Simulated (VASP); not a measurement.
Here is a VASP 6.6.1 calculation.

INCAR

```
SYSTEM = Li3CaP
ALGO = Normal ; EDIFF = 1E-7
EDIFFG = -0.01 ; ENCUT = 600
GGA = PE ; IBRION = 2
ISIF = 3 ; ISMEAR = 0
LASPH = .TRUE. ; LCHARG = .FALSE.
LREAL = .FALSE. ; LWAVE = .FALSE.
NELM = 100 ; NSW = 100
PREC = Accurate ; SIGMA = 0.1
```

KPOINTS

```
k-points
0
G
  6 6 6
  0 0 0
```

Contents of POSCAR:

```
Li3CaP
1.0
    6.3593545700      0.0000000000      0.0000000000
   -3.1796772900      5.5073626100      0.0000000000
    0.0000000000      0.0000000000      6.1912609400
Li Ca P
6 2 2
Direct
    0.0000000000      0.5000000000      0.5000000000
    0.5000000000      0.5000000000      0.5000000000
    0.5000000000      0.0000000000      0.5000000000
    0.0000000000      0.5000000000      0.0000000000
    0.5000000000      0.5000000000      0.0000000000
    0.5000000000      0.0000000000      0.0000000000
    0.0000000000      0.0000000000      0.2500000000
    0.0000000000      0.0000000000      0.7500000000
    0.3333333300      0.6666666700      0.7500000000
    0.6666666700      0.3333333300      0.2500000000
```

Potentials or basis: VASP PAW PBE potentials, release 64 (Li_sv, Ca_sv, P).

Run with:

```sh
$ cat potpaw_PBE.64/Li_sv/POTCAR potpaw_PBE.64/Ca_sv/POTCAR potpaw_PBE.64/P/POTCAR > POTCAR
$ mpirun -np 1 vasp_std > vasp.out
```

Problem. What does it give for the space group after relaxing (to 0.1 Å)?

Solution. P6_3/mmc (No. 194).

Problem. What does it give for the band gap on the k mesh?

Solution. Zero (bands 24 and 25 overlap by 0.10 eV).

Problem. What does it give for the relaxed cell?

Solution. a = 5.594 Å, b = 5.594 Å, c = 7.623 Å, α = 90.00°, β = 90.00°, γ = 120.00°.

The path:
| step | energy change (eV) | largest force (eV/Å) | pressure (GPa) | volume (Å³) |
| --- | --- | --- | --- | --- |
| 1 | 0.0000 | 0.0000 | 1.95 | 216.84 |
| 2 | -0.4824 | 0.0000 | 0.58 | 224.99 |
| 3 | -0.9481 | 0.0000 | -2.14 | 242.68 |
| 4 | -1.2156 | 0.0000 | -1.64 | 230.09 |
| 5 | -1.4359 | 0.0000 | -0.56 | 213.10 |
| 6 | -0.9154 | 0.0000 | 4.43 | 179.56 |
| 7 | -1.4559 | 0.0000 | -0.14 | 208.34 |
| 8 | -1.4575 | 0.0000 | 0.04 | 206.58 |

Caveat: the cutoff is under 1.25 times the usual one of these potentials, so pressure, stress and relaxed cells hold a basis-set (Pulay) error; a cell axis changed by over 15 % at a fixed basis, so the end point is rough.

The PBE cell relaxation behind this (10 atoms in its input) took 18 min (wall time) on one MPI rank of Intel Xeon 6975P-C (Granite Rapids). The host was shared, so the time is rough.
